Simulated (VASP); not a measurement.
# Zn (P6_3/mmc) in VASP: a series of runs

Runs on Zn. Level: PBE. Tasks: single point.

Everything below comes from runs of VASP 6.6.1. Logs are shortened: lines on timing, memory, paths and dates and some standing lists are left out, and cuts for length are marked.

### Step 1. The cell of the first run

It takes space group P6_3/mmc (No. 194, hexagonal). Conventional cell: a = 2.682 Å, b = 2.682 Å, c = 4.979 Å, α = 90.00°, β = 90.00°, γ = 120.00°. Within 3.5 Å of Zn (site symmetry -6m2) lie 12 Zn at 2.68 to 2.93 Å.

### Step 2. Single point, PBE (15.51 Å³/atom)

Input file INCAR:

```
ALGO = Normal ; EDIFF = 1E-6
ENCUT = 520 ; GGA = PE
ISIF = 2 ; ISMEAR = -1
LASPH = True ; LCHARG = True
LELF = True ; LREAL = False
LVHAR = True ; LWAVE = False
NBANDS = 19 ; NELM = 80
PREC = Accurate ; SIGMA = 0.03
```

Input file KPOINTS:

```
k-points
0
Gamma
  18 18 8
```

Input file POSCAR:

```
Zn
1.0
    2.6824462367      0.0000000000      0.0000000000
   -1.3412231184      2.3230665853      0.0000000000
    0.0000000000      0.0000000000      4.9794605574
Zn
2
Direct
    0.3333333333      0.6666666667      0.2500000000
    0.6666666667      0.3333333333      0.7500000000
```

Potentials or basis: VASP PAW PBE potentials, release 64 (Zn).

Started as:

```console
$ cat potpaw_PBE.64/Zn/POTCAR > POTCAR
$ mpirun -np 1 vasp_std > vasp.out
```

OUTCAR:

```text
EDIFF = 1E-6
   ENCUT = 520
   GGA = PE
   ISIF = 2
   ISMEAR = -1
   LASPH = True
   LREAL = False
   NELM = 80
   PREC = Accurate

 ion  position               nearest neighbor table
   1  0.333  0.667  0.250-   2 2.93   2 2.93   2 2.93   2 2.93   2 2.93   2 2.93
   2  0.667  0.333  0.750-   1 2.93   1 2.93   1 2.93   1 2.93   1 2.93   1 2.93

  LATTYP: Found a hexagonal cell.
 ALAT       =     2.6824462367
 C/A-ratio  =     1.8563132745

  Lattice vectors:

 A1 = (   2.6824462367,   0.0000000000,   0.0000000000)
 A2 = (  -1.3412231184,   2.3230665853,   0.0000000000)
 A3 = (   0.0000000000,   0.0000000000,   4.9794605574)

Analysis of symmetry for initial positions (statically):
=====================================================================
 Subroutine PRICEL returns:
 Original cell was already a primitive cell.

 Routine SETGRP: Setting up the symmetry group for a
 hexagonal supercell.

 Subroutine GETGRP returns: Found 24 space group operations
 (whereof 12 operations were pure point group operations)
 out of a pool of 24 trial point group operations.

The static configuration has the point symmetry D_3d.
 The point group associated with its full space group is D_6h.

Analysis of symmetry for dynamics (positions and initial velocities):
=====================================================================
 Subroutine PRICEL returns:
 Original cell was already a primitive cell.

 Routine SETGRP: Setting up the symmetry group for a
 hexagonal supercell.

 Subroutine GETGRP returns: Found 24 space group operations
 (whereof 12 operations were pure point group operations)
 out of a pool of 24 trial point group operations.

The dynamic configuration has the point symmetry D_3d.
 The point group associated with its full space group is D_6h.

 Subroutine INISYM returns: Found 24 space group operations
 (whereof 12 operations are pure point group operations),
 and found     1 'primitive' translations

----------------------------------------------------------------------------------------

                                     Primitive cell

  volume of cell :      31.0295

  direct lattice vectors                    reciprocal lattice vectors
     2.682446237  0.000000000  0.000000000     0.372794051  0.215232746  0.000000000
    -1.341223118  2.323066585  0.000000000     0.000000000  0.430465492  0.000000000
     0.000000000  0.000000000  4.979460557     0.000000000  0.000000000  0.200824967
[... 70 lines left out ...]
   dimension x,y,z NGXF=    40 NGYF=   40 NGZF=   80
   ions per type =               2
   NGX,Y,Z   is equivalent  to a cutoff of  12.40, 12.40, 13.35 a.u.
   NGXF,Y,Z  is equivalent  to a cutoff of  24.79, 24.79, 26.71 a.u.
 SYSTEM =  unknown system
   PREC   = accura    normal or accurate (medium, high low for compatibility)
   ISTART =      0    job   : 0-new  1-cont  2-samecut
   ICHARG =      2    charge: 1-file 2-atom 10-const
   ISPIN  =      1    spin polarized calculation?
   LNONCOLLINEAR =      F non collinear calculations
   LSORBIT =      F    spin-orbit coupling
   LASPH  =      T    aspherical Exc in radial PAW
   ENCUT  =  520.0 eV  38.22 Ry    6.18 a.u.   4.99  4.99  9.26*2*pi/ulx,y,z
   NELM   =     80;   NELMIN=  2; NELMDL= -5     # of ELM steps
   EDIFF  = 0.1E-05   stopping-criterion for ELM
   LREAL  =      F    real-space projection
   EDIFFG = 0.1E-04   stopping-criterion for IOM
   NSW    =      0    number of steps for IOM
   IBRION =     -1    ionic relax: 0-MD 1-quasi-New 2-CG
   NFREE  =      0    steps in history (QN), initial steepest desc. (CG)
   ISIF   =      2    stress and relaxation
   ISYM   =      2    0-nonsym 1-usesym 2-fastsym
   POTIM  = 0.5000    time-step for ionic-motion
   TEBEG  =    0.0;   TEEND  =   0.0 temperature during run
   PSTRESS=    0.0 pullay stress
   NELECT =      24.0000    total number of electrons
   NUPDOWN=      -1.0000    fix difference up-down
   EMIN   =  10.00;   EMAX   =-10.00  energy-range for DOS
   EFERMI =   0.00;   METHOD = LEGACY
   ISMEAR =    -1;   SIGMA  =   0.03  broadening in eV -4-tet -1-fermi 0-gaus
   EFERMI_NEDOS =   21; number of points for ismear=-14 and -15
   IALGO  =     38    algorithm
   IMIX   =      4    mixing-type and parameters
     AMIX     =   0.40;   BMIX     =  1.00
     AMIX_MAG =   1.60;   BMIX_MAG =  1.00
  volume/ion in A,a.u.               =      15.51       104.70
  Fermi-wavevector in a.u.,A,eV,Ry     =   1.502751  2.839787 30.725485  2.258259
  Thomas-Fermi vector in A             =   2.613950
   LORBIT       =      0    0 simple, 1 ext, 2 COOP (PROOUT), +10 PAW based schemes
   GGA     = PE    functional components
[... 5 lines left out ...]
 non-spin polarized calculation
  energy-cutoff  :      520.00
  volume of cell :       31.03
 maximum number of plane-waves:       856
 NGX is ok and might be reduce to    20

 number of electron      24.0000005 magnetization

 Free energy of the ion-electron system (eV)
  ---------------------------------------------------
  ext. energy  EPLUGINS =         0.00000000
  ---------------------------------------------------
  free energy    TOTEN  =        -2.21271274 eV

  energy without entropy =       -2.21117617  energy(sigma->0) =       -2.21194446

 E-fermi :   3.1257     XC(G=0): -11.4488

 val. band max:        3.0923675232   @ k =   0.3333   0.2778   0.0000
 cond. band min:       3.1329304775   @ k =   0.3333   0.3333   0.0000
 fundamental gap:      0.0405629543
 Fermi energy:         3.1256945455

 k-point     1 :       0.0000    0.0000    0.0000
  band No.  band energies     occupation
      1      -7.2728      2.00000
      2      -5.5464      2.00000
      3      -4.8819      2.00000
      4      -4.6625      2.00000
      5      -4.6625      2.00000
      6      -4.6146      2.00000
[... 505 lines left out ...]
      6      -4.5207      2.00000
[... 11 lines left out ...]
     18      15.7463      0.00000
     19      17.1736      0.00000

 [... further k-points ...]
[... 5 lines left out ...]
  --------------------------------------------------------------------------------------
  -------------------------------------------------------------------------------------
  Total       -0.3597176     -0.3597176     -0.0832997      0.0000000     -0.0000000      0.0000000
  in kB      -18.5736524    -18.5736524     -4.3010955      0.0000000     -0.0000000      0.0000000
  external PRESSURE =     -13.8161334 kB  Pullay stress =       0.0000000 kB

 VOLUME and BASIS-vectors are now :
 -----------------------------------------------------------------------------
  energy-cutoff  :      520.00
  volume of cell :       31.03
      direct lattice vectors                 reciprocal lattice vectors
     2.682446237  0.000000000  0.000000000     0.372794051  0.215232746  0.000000000
    -1.341223118  2.323066585  0.000000000     0.000000000  0.430465492  0.000000000
     0.000000000  0.000000000  4.979460557     0.000000000  0.000000000  0.200824967

 POSITION                                       TOTAL-FORCE (eV/Angst)
 -----------------------------------------------------------------------------------
     -0.00000      1.54871      1.24487         0.000000     -0.000000      0.000000
      1.34122      0.77436      3.73460        -0.000000      0.000000     -0.000000
 -----------------------------------------------------------------------------------
    total drift:                               -0.000000      0.000000      0.000000

  FREE ENERGIE OF THE ION-ELECTRON SYSTEM (eV)
  ---------------------------------------------------
  free  energy   TOTEN  =        -2.2127127403 eV

  energy  without entropy=       -2.2111761730  energy(sigma->0) =       -2.21194446
```

It took 74 s on 1 thread of Intel Xeon Platinum 8259CL at 2.50GHz (Skylake/Cascade Lake), shared host; peak memory 0.2 GiB.

Results:

```
Free energy            : -2.2127 eV
Pressure               : -1.4 GPa
Band gap on the k mesh : zero (bands 12 and 13 overlap by 4.66 eV)
```

Stress tensor (GPa, compression positive):
```
-1.86  0.00  0.00
 0.00 -1.86  0.00
 0.00  0.00 -0.43
```

### Step 3. Single point, PBE (15.82 Å³/atom)

This run uses another cell than the first one, of 15.82 Å³/atom.

Input file INCAR:

```
SYSTEM = Zn
  PREC = Accurate
  ENCUT = 520
  EDIFF = 1E-7
  ISMEAR = -1
  SIGMA = 0.03
  LREAL = .False.
  LASPH = .True.
  NELM = 100
  ALGO = Normal
  ISIF = 2
  LWAVE = .False.
  LCHARG = .False.
  GGA = PE
  NBANDS = 19
```

Input file KPOINTS:

```
Automatic mesh
0
Gamma
  18 18 8
  0 0 0
```

Input file POSCAR:

```
Zn
1.0
    2.6998652069      0.0000000000      0.0000000000
   -1.3499326034      2.3381518559      0.0000000000
    0.0000000000      0.0000000000      5.0117956229
Zn
2
Direct
    0.3333333333      0.6666666667      0.2500000000
    0.6666666667      0.3333333333      0.7500000000
```

Potentials or basis: VASP PAW PBE potentials, release 64 (Zn).

Started as:

```console
$ cat potpaw_PBE.64/Zn/POTCAR > POTCAR
$ mpirun -np 1 vasp_std > vasp.out
```

Run time: 83 s. Hardware: 1 thread of Intel Xeon Platinum 8259CL at 2.50GHz (Skylake/Cascade Lake), shared host; peak memory 0.21 GiB.

The run converged. Its results:

* Free energy: -2.2051 eV
* Pressure: -2.6 GPa
* Band gap on the k mesh: zero (bands 12 and 13 overlap by 4.66 eV)

Stress tensor (GPa, compression positive):
```
-3.15  0.00  0.00
 0.00 -3.15  0.00
 0.00  0.00 -1.40
```

Levels at points of the mesh, in eV from the Fermi level:
```tsv
k point	band 10	band 11	band 12	band 13	band 14	band 15
(0.00, 0.00, 0.00)	-7.18	-7.18	-3.58	-3.21	13.12	16.71
(0.50, 0.00, 0.00)	-7.00	-2.86	-2.29	2.38	3.36	3.70
(0.00, 0.00, 0.50)	-7.26	-7.26	-7.26	4.33	4.33	18.00
(0.50, 0.00, 0.50)	-7.01	-1.89	-1.89	-0.12	-0.12	9.73
```

The gap in the log of VASP goes by the Fermi energy; the results here count the filled bands.